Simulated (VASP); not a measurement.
Wanted: the native input for a VASP 6.6.1 run.

* Task: single point
* Functional: PBE
* Potentials or basis: VASP PAW PBE potentials, release 64 (Ga_d, Sb)
* Cutoff: 520 eV
* k mesh: 12 × 12 × 8
* Occupations: gaussian, width 0.1 eV
* Spin: no spin polarisation
* Dipole correction: no
* Further INCAR settings: ALGO = Normal; EDIFF = 1e-07; NBANDS = 26

The structure of GaSb lies in POSCAR:

```
GaSb
1.0
    3.1077436235      3.1077436235      0.0000000000
   -3.1077436235      3.1077436235      0.0000000000
    0.0000000000      0.0000000000      6.3397969919
Ga Sb
2 2
Direct
    0.0000000000      0.0000000000      0.0000000000
    0.5000000000      0.5000000000      0.5000000000
    0.5000000000      0.0000000000      0.2500000000
    0.0000000000      0.5000000000      0.7500000000
```

This cell differs from its parent crystal: strain along c alone, the other axes held: +2.0 %.

One way to write it, as run:

INCAR

```
ALGO     = Normal         # electronic algorithm
EDIFF    = 1E-7           # SCF threshold, eV
ENCUT    = 520            # plane-wave cutoff, eV
GGA      = PE             # functional
ISIF     = 2              # what is computed and relaxed
ISMEAR   = 0              # smearing method
LASPH    = T              # aspherical terms in the spheres
LCHARG   = F              # write CHGCAR
LREAL    = F              # projectors in reciprocal space
LWAVE    = F              # write WAVECAR
NBANDS   = 26             # bands
NELM     = 80             # most SCF steps
PREC     = Accurate       # precision mode
SIGMA    = 0.1            # smearing width, eV
```

KPOINTS

```
k-points
0
Gamma
  12 12 8
```

Potentials or basis: VASP PAW PBE potentials, release 64 (Ga_d, Sb).

Launch:

```console
$ cat potpaw_PBE.64/Ga_d/POTCAR potpaw_PBE.64/Sb/POTCAR > POTCAR
$ mpirun -np 1 vasp_std > vasp.out
```

Results of the run:

The pressure is -0.8 GPa. The band gap on the k mesh is zero (filled and empty bands touch).

Caveat: the cell differs from its parent crystal (strain along c alone, the other axes held: +2.0 %); semilocal functionals underestimate gaps, and a narrow one can read as zero; spin-orbit coupling is left out, which moves the levels of the heavy elements.

It took 3.4 min on 1 thread of Intel(R) Xeon(R) Platinum 8488C (Sapphire Rapids), with other jobs on the host, peak memory 0.52 GiB.
